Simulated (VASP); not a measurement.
## GaSb: single point with r2SCAN

The system is GaSb.

```xyz
4
Lattice="3.0437 3.0437 0.0000 -3.0437 3.0437 0.0000 0.0000 0.0000 6.1192" Properties=species:S:1:pos:R:3 pbc="T T T"
Ga    0.0000    0.0000    0.0000
Ga    0.0000    3.0437    3.0596
Sb    1.5218    1.5218    1.5298
Sb   -1.5218    1.5218    4.5894
```

| Quantity | Value |
| --- | --- |
| Program | VASP 6.6.1 |
| Task | single point |
| Functional | r2SCAN |
| Potentials or basis | VASP PAW PBE potentials, release 64 (Ga_d, Sb) |
| Cutoff | 440 eV |
| k mesh | 4 × 4 × 2 |
| Occupations | fermi-dirac, width 0.05 eV |
| Spin | no spin polarisation |
| Dipole correction | no |
| Further INCAR settings | ALGO = Normal; EDIFF = 1e-06; NBANDS = 26 |

```
Pressure               : 1.0 GPa
Band gap on the k mesh : 0.51 eV
```

Stress tensor (GPa, compression positive):
```
1.43 0.00 0.00
0.00 1.43 0.00
0.00 0.00 0.16
```

Levels at points of the mesh, in eV from the valence-band top:
```
           k point  band 14  band 15  band 16  band 17  band 18  band 19  band 20  band 21  band 22  band 23
(0.00, 0.00, 0.00)    -2.73    -2.73    -0.03     0.00     0.00     0.51     1.13     1.47     2.95     2.95
(0.50, 0.00, 0.00)    -5.73    -3.39    -3.39    -1.30    -1.30     2.31     2.31     4.90     4.90     5.07
(0.50, 0.50, 0.00)    -7.10    -2.76    -2.76    -2.75    -2.75     1.08     1.08     1.43     1.43     9.32
(0.00, 0.00, 0.50)    -4.14    -1.76    -1.76    -1.76    -1.76     1.47     1.47     3.04     3.04     5.87
(0.50, 0.00, 0.50)    -6.65    -1.26    -1.26    -1.22    -1.22     0.69     0.69     3.99     3.99     4.01
(0.50, 0.50, 0.50)    -6.96    -3.54    -3.54    -3.31    -3.31     4.00     4.00     4.57     4.57     4.78
```

It took 96 s on 1 thread of Intel Xeon 8481C, with other jobs on the host, peak memory 0.2 GiB.

Caveat: the k points lie up to 0.51 Å⁻¹ apart; semilocal functionals underestimate gaps, and a narrow one can read as zero; the PAW data sets were made with another functional, which shifts forces and pressure a little; spin-orbit coupling is left out, which moves the levels of the heavy elements. A k mesh can miss the band edges.
